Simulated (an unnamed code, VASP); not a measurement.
## Two plane-wave programs on GaN

```xyz
8
Lattice="4.5070 0.0000 0.0000 0.0000 -4.5070 0.0000 0.0000 0.0000 -4.5070" Properties=species:S:1:pos:R:3 pbc="T T T"
Ga    0.0000   -2.2535   -2.8535
Ga    2.2535    0.0000   -2.2535
Ga    2.2535   -2.2535    0.0000
Ga    0.0000    0.0000    0.0000
N     3.3803   -3.3803   -3.3803
N     1.1268   -1.1268   -3.3803
N     1.1268   -3.3803   -1.1268
N     3.3803   -1.1268   -1.1268
```

Alike in both runs: task single point; functional LDA; k mesh 6 × 6 × 6; occupations gaussian, width 0.05 eV; no spin polarisation.

```csv
,VASP,unnamed code
version,VASP 6.6.1,unnamed code
potentials or method,"VASP PAW LDA potentials, release 64 (Ga_d, N), cutoff 520 eV","scalar-relativistic, plane waves, PAW"
valence electrons in the cell,72,72
```

|  | VASP | unnamed code | unnamed code less VASP |
| --- | --- | --- | --- |
| gap on the k mesh at the Fermi level (eV) | 0.89 | 0.90 | +0.008 |
| least direct gap on the mesh (eV) | 0.89 | 0.90 | +0.008 |
| pressure (GPa) | 3.8 | 2.7 | -1.09 |
| traceless stress, the component that is largest in VASP (GPa) | -10.77 | -10.52 | +0.244 |
| rms of the force components (eV/Å) | 2.196 | 2.156 | -0.0398 |

LDA's correlation is that of Perdew and Zunger in VASP and of Perdew and Wang (1992) in the unnamed code. Atom by atom the forces differ by 0.043 eV/Å (rms over components).

Time and hardware:

|  | VASP | unnamed code |
| --- | --- | --- |
| wall time | not given | 3 s |
| run on | 1 core | 2 threads |
| processor | Intel Xeon Platinum 8375C (Ice Lake) | AMD EPYC 9R45 (Zen 5) |
| launch command | `mpirun -np 1 vasp_std > vasp.out` | `dft run input.yaml --threads 2 --pin off --max-ram 5120MiB --backend cpu --events-out ev --progress --plain --runs-dir out` |

Each run was timed once on a shared host, so it is rough. A run may also have computed things that aren't shown. The unnamed code was a development build. These times show the scale of the cost.
